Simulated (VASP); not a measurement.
**AlSi15C15 (a cell with a defect): single point with PBE**

AlSi15C15 (a cell with a defect):

```xyz
31
Lattice="6.1879 0.0000 0.0000 -3.0940 5.3589 0.0000 0.0000 0.0000 10.1288" Properties=species:S:1:pos:R:3 pbc="T T T"
Si    1.5654    0.9101    9.4818
Si    0.0198    0.2173    6.7994
Si   -0.0240   -0.0383    1.8950
Si    0.0076    3.5813    9.4850
Si   -1.6252    4.4923    4.4130
Si   -1.5662    2.7391    6.9283
Si   -1.5433    2.6338    1.9246
Si    4.6411    0.9101    9.4808
Si    3.0616    1.8046    4.4673
Si    3.1085    0.0370    6.9379
Si    3.0789   -0.0294    1.9088
Si    3.1011    3.6131    9.4488
Si    1.6079    4.4333    4.4502
Si    1.5784    2.7321    6.9171
Si    1.5044    2.6376    1.9172
Al    0.0190    1.5296    4.6241
C     1.6020    0.9543    7.6256
C    -0.0312    1.7068    2.5286
C    -0.0015    0.0149   -0.0072
C     0.0164    3.6014    7.5909
C    -1.5599    4.4287    2.4983
C    -1.5995    2.6985    5.0806
C    -1.5558    2.6934    0.0045
C     4.6301    0.9581    7.6151
C     3.0655    1.7696    2.5396
C     3.0833   -0.0085    5.0542
C     3.0928    0.0097    0.0124
C     3.1121    3.6941    7.5482
C     1.5011    4.4266    2.5041
C     1.5652    2.6963    5.0823
C     1.5536    2.6943    0.0009
```

* Program: VASP 6.6.1
* Task: single point
* Functional: PBE
* Potentials or basis: VASP PAW PBE potentials, release 64 (Si, Al, C)
* Cutoff: 520 eV
* k mesh: 1 × 1 × 1, shifted
* Occupations: fermi-dirac, width 0.01 eV
* Spin: no spin polarisation
* Dipole correction: no
* Charge: -2
* Further INCAR settings: LREAL = Auto; ALGO = Normal; EDIFF = 1e-06; NBANDS = 82; NELECT = 125.0

The largest force is 0.767 eV/Å.

Forces in eV/Å, atoms in the order of the input:
```
Si  -0.208  0.036  0.080
Si  -0.146 -0.154  0.158
Si  -0.009  0.059  0.013
Si  -0.129  0.020 -0.004
Si  -0.129 -0.375  0.162
Si   0.071 -0.056 -0.202
Si  -0.052  0.117 -0.021
Si  -0.075  0.046 -0.031
Si   0.581 -0.137 -0.032
Si   0.072 -0.051 -0.036
Si  -0.223  0.095 -0.032
Si  -0.090  0.042 -0.013
Si  -0.118  0.643 -0.400
Si   0.159  0.058  0.362
Si  -0.168 -0.029  0.015
Al  -0.468 -0.166 -0.110
C   -0.113  0.137 -0.070
C    0.281  0.021  0.026
C    0.091 -0.050  0.007
C   -0.103  0.088 -0.017
C    0.303 -0.072 -0.194
C    0.077  0.120 -0.062
C    0.059 -0.030 -0.048
C   -0.167  0.018  0.174
C    0.097 -0.098  0.005
C    0.159  0.089  0.013
C    0.126 -0.030 -0.009
C   -0.240  0.072 -0.007
C    0.230 -0.158  0.118
C    0.045 -0.218  0.175
C    0.085 -0.037 -0.022
```

Levels at points of the mesh, in eV from the Fermi level:
| k point | band 59 | band 60 | band 61 | band 62 | band 63 | band 64 | band 65 | band 66 |
| --- | --- | --- | --- | --- | --- | --- | --- | --- |
| (0.25, 0.25, 0.25) | -2.87 | -2.68 | -2.48 | -0.73 | 0.02 | 1.17 | 1.63 | 1.90 |

It took 10 min on 1 thread of Intel Xeon 8481C, on a shared host, peak memory 0.47 GiB.

Caveat: the k points lie up to 0.59 Å⁻¹ apart, too coarse for converged energies and pressures of a metal; the cell carries a net charge on a neutralising background, which shifts energy and pressure; the cell is charged against a uniform background, so pressure and absolute levels hang on convention; an odd number of electrons without spin polarisation forces a metal; a magnetic or distorted state may lie lower.
